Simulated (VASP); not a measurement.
# MoSe2 (P6_3/mmc) in VASP: notebook, part 2 of 2

VASP 6.6.1.

### 6 Single point, LDA (in-plane strain +0.01, then relaxed in part)

File INCAR:

```
SYSTEM = MoSe2
PREC = Accurate ; ENCUT = 500
EDIFF = 1E-6 ; ISMEAR = 0
SIGMA = 0.01 ; LREAL = .False.
LASPH = .True. ; NELM = 120
ALGO = Normal ; ISIF = 2
LWAVE = .False. ; LCHARG = .False.
GGA = CA ; NBANDS = 35
GGA_COMPAT = .False.
```

File KPOINTS:

```
regular mesh
0
Gamma
  6 6 2
  0 0 0
```

File POSCAR:

```
MoSe2
1.0
    3.2809275624      0.0000000000      0.0000000000
   -1.6404637812      2.8413666170      0.0000000000
    0.0000000000      0.0000000000     12.6664674118
Mo Se
2 4
Direct
    0.3333333333      0.6666666667      0.2500000000
    0.6666666667      0.3333333333      0.7500000000
    0.3333333333      0.6666666667      0.6200770301
    0.6666666667      0.3333333333      0.1200770301
    0.3333333333      0.6666666667      0.8799229699
    0.6666666667      0.3333333333      0.3799229699
```

Potentials or basis: VASP PAW LDA potentials, release 64 (Mo_sv, Se).

Run with:

```
cat potpaw_LDA.64/Mo_sv/POTCAR potpaw_LDA.64/Se/POTCAR > POTCAR
mpirun -np 1 vasp_std > vasp.out
```

OUTCAR:

```text
SYSTEM = MoSe2
   PREC = Accurate
   ENCUT = 500
   EDIFF = 1E-6
   ISMEAR = 0
   LREAL = .False.
   LASPH = .True.
   NELM = 120
   ISIF = 2
   GGA = CA

 ion  position               nearest neighbor table
   1  0.333  0.667  0.250-   4 2.51   6 2.51   4 2.51   6 2.51   4 2.51   6 2.51
   2  0.667  0.333  0.750-   3 2.51   5 2.51   3 2.51   5 2.51   3 2.51   5 2.51
   3  0.333  0.667  0.620-   2 2.51   2 2.51   2 2.51
   4  0.667  0.333  0.120-   1 2.51   1 2.51   1 2.51
   5  0.333  0.667  0.880-   2 2.51   2 2.51   2 2.51
   6  0.667  0.333  0.380-   1 2.51   1 2.51   1 2.51

  LATTYP: Found a hexagonal cell.
 ALAT       =     3.2809275624
 C/A-ratio  =     3.8606361070

  Lattice vectors:

 A1 = (   3.2809275624,   0.0000000000,   0.0000000000)
 A2 = (  -1.6404637812,   2.8413666170,   0.0000000000)
 A3 = (   0.0000000000,   0.0000000000,  12.6664674118)

Analysis of symmetry for initial positions (statically):
=====================================================================
 Subroutine PRICEL returns:
 Original cell was already a primitive cell.

 Routine SETGRP: Setting up the symmetry group for a
 hexagonal supercell.

 Subroutine GETGRP returns: Found 24 space group operations
 (whereof 12 operations were pure point group operations)
 out of a pool of 24 trial point group operations.

The static configuration has the point symmetry D_3d.
 The point group associated with its full space group is D_6h.

Analysis of symmetry for dynamics (positions and initial velocities):
=====================================================================
 Subroutine PRICEL returns:
 Original cell was already a primitive cell.

 Routine SETGRP: Setting up the symmetry group for a
 hexagonal supercell.

 Subroutine GETGRP returns: Found 24 space group operations
[... 120 lines left out ...]
     AMIX     =   0.40;   BMIX     =  1.00
     AMIX_MAG =   1.60;   BMIX_MAG =  1.00
  volume/ion in A,a.u.               =      19.68       132.81
  Fermi-wavevector in a.u.,A,eV,Ry     =   1.245516  2.353685 21.106871  1.551311
  Thomas-Fermi vector in A             =   2.379735
   LORBIT       =      0    0 simple, 1 ext, 2 COOP (PROOUT), +10 PAW based schemes
   GGA     = CA    functional components
   LHFCALC =     F    Hartree Fock is set to
   AEXX    =    0.0000 exact exchange contribution
   IVDW    =     0    specifies the selected vdW correction
   LEPSILON=     F    determine dielectric tensor
   LRPA    =     F    only Hartree local field effects (RPA)
 non-spin polarized calculation
 Gauss-broadening in eV      SIGMA  =   0.01
  energy-cutoff  :      500.00
  volume of cell :      118.08
 maximum number of plane-waves:      3048
 NGX is ok and might be reduce to    24

 number of electron      51.9999999 magnetization

 Free energy of the ion-electron system (eV)
  ---------------------------------------------------
  ext. energy  EPLUGINS =         0.00000000
  ---------------------------------------------------
  free energy    TOTEN  =       -45.25627015 eV

  energy without entropy =      -45.25627015  energy(sigma->0) =      -45.25627015

 E-fermi :   7.0419     XC(G=0): -11.0775

 val. band max:        6.8391711295   @ k =   0.0000   0.0000   0.0000
 cond. band min:       7.5496253489   @ k =   0.1667   0.1667   0.0000
 fundamental gap:      0.7104542195
 Fermi energy:         7.0418644712

 k-point     1 :       0.0000    0.0000    0.0000
  band No.  band energies     occupation
      1     -54.1030      2.00000
      2     -54.1030      2.00000
      3     -28.4776      2.00000
      4     -28.4775      2.00000
      5     -28.2710      2.00000
      6     -28.2710      2.00000
[... 521 lines left out ...]
     34      10.6831      0.00000
     35      13.0235      0.00000

------------------------ aborting loop because EDIFF is reached ----------------------------------------

  FORCE on cell =-STRESS in cart. coord.  units (eV):
  Direction    XX          YY          ZZ          XY          YZ          ZX
  --------------------------------------------------------------------------------------
  -------------------------------------------------------------------------------------
  Total       -1.3159840     -1.3159840      0.4868156     -0.0000000     -0.0000000      0.0000000
  in kB      -17.8559011    -17.8559011      6.6053475     -0.0000000     -0.0000000      0.0000000
  external PRESSURE =      -9.7021516 kB  Pullay stress =       0.0000000 kB

 VOLUME and BASIS-vectors are now :
 -----------------------------------------------------------------------------
  energy-cutoff  :      500.00
  volume of cell :      118.08
      direct lattice vectors                 reciprocal lattice vectors
     3.280927562  0.000000000  0.000000000     0.304791856  0.175971660  0.000000000
    -1.640463781  2.841366617  0.000000000     0.000000000  0.351943320  0.000000000
     0.000000000  0.000000000 12.666467412     0.000000000  0.000000000  0.078948610

 POSITION                                       TOTAL-FORCE (eV/Angst)
 -----------------------------------------------------------------------------------
     -0.00000      1.89424      3.16662        -0.000000     -0.000000      0.000000
      1.64046      0.94712      9.49985         0.000000      0.000000      0.000000
     -0.00000      1.89424      7.85419        -0.000000     -0.000000     -0.074482
      1.64046      0.94712      1.52095        -0.000000      0.000000     -0.074482
     -0.00000      1.89424     11.14552         0.000000     -0.000000      0.074482
      1.64046      0.94712      4.81228        -0.000000      0.000000      0.074482
 -----------------------------------------------------------------------------------
    total drift:                                0.000000     -0.000000      0.000000

  FREE ENERGIE OF THE ION-ELECTRON SYSTEM (eV)
  ---------------------------------------------------
  free  energy   TOTEN  =       -45.2562701546 eV

  energy  without entropy=      -45.2562701546  energy(sigma->0) =      -45.25627015
```

stdout:

```text
POSCAR found type information on POSCAR MoSe
 POSCAR found :  2 types and       6 ions
 scaLAPACK will be used
 LDA part: xc-table for (Slater(with rela. corr.)+CA(PZ))
 , standard interpolation
 POSCAR, INCAR and KPOINTS ok, starting setup
 FFT: planning ... GRIDC
 FFT: planning ... GRID_SOFT
 FFT: planning ... GRID
 WAVECAR not read
 entering main loop
```

Wall time 74 s (1 thread of Intel Xeon 8259CL, shared host); peak memory 0.2 GiB.

Results:

```yaml
Free_energy: -45.2563 eV
Pressure: -1.0 GPa
Largest_force: 0.074 eV/Å
Band_gap_on_the_k_mesh: 0.71 eV (least direct gap 1.42 eV)
```

Forces in eV/Å, atoms in the order of the input:
```
Mo   0.000  0.000  0.000
Mo   0.000  0.000  0.000
Se   0.000  0.000 -0.074
Se   0.000  0.000 -0.074
Se   0.000  0.000  0.074
Se   0.000  0.000  0.074
```

Caveat: the cell differs from its parent crystal (in-plane strain +0.01, then relaxed in part).

### 7 Summary

| cell | gap on the mesh (eV) | pressure (GPa) | largest force (eV/Å) |
| --- | --- | --- | --- |
| a = 3.232, b = 3.232, c = 12.779 Å, angles 90.0, 90.0, 120.0°, 6 atoms, atomic positions A | 0.78 | 1.4 | 0.10 |
| a = 3.265, b = 3.265, c = 12.697 Å, angles 90.0, 90.0, 120.0°, 6 atoms, atomic positions A | 0.73 | -0.2 | 0.08 |
| a = 3.265, b = 3.265, c = 12.702 Å, angles 90.0, 90.0, 120.0°, 6 atoms, atomic positions A | 0.73 | -0.3 | 0.06 |
| a = 3.281, b = 3.281, c = 12.666 Å, angles 90.0, 90.0, 120.0°, 6 atoms, atomic positions B | 0.71 | -1.0 | 0.07 |

Alike in all rows: task single point; level LDA; potentials or basis VASP PAW LDA potentials, release 64 (Mo_sv, Se); no spin polarisation; k mesh 6 × 6 × 2; cutoff (eV) 500; smearing gaussian 0.01 eV.

Absolute energies hang on the potentials; compare differences alone.
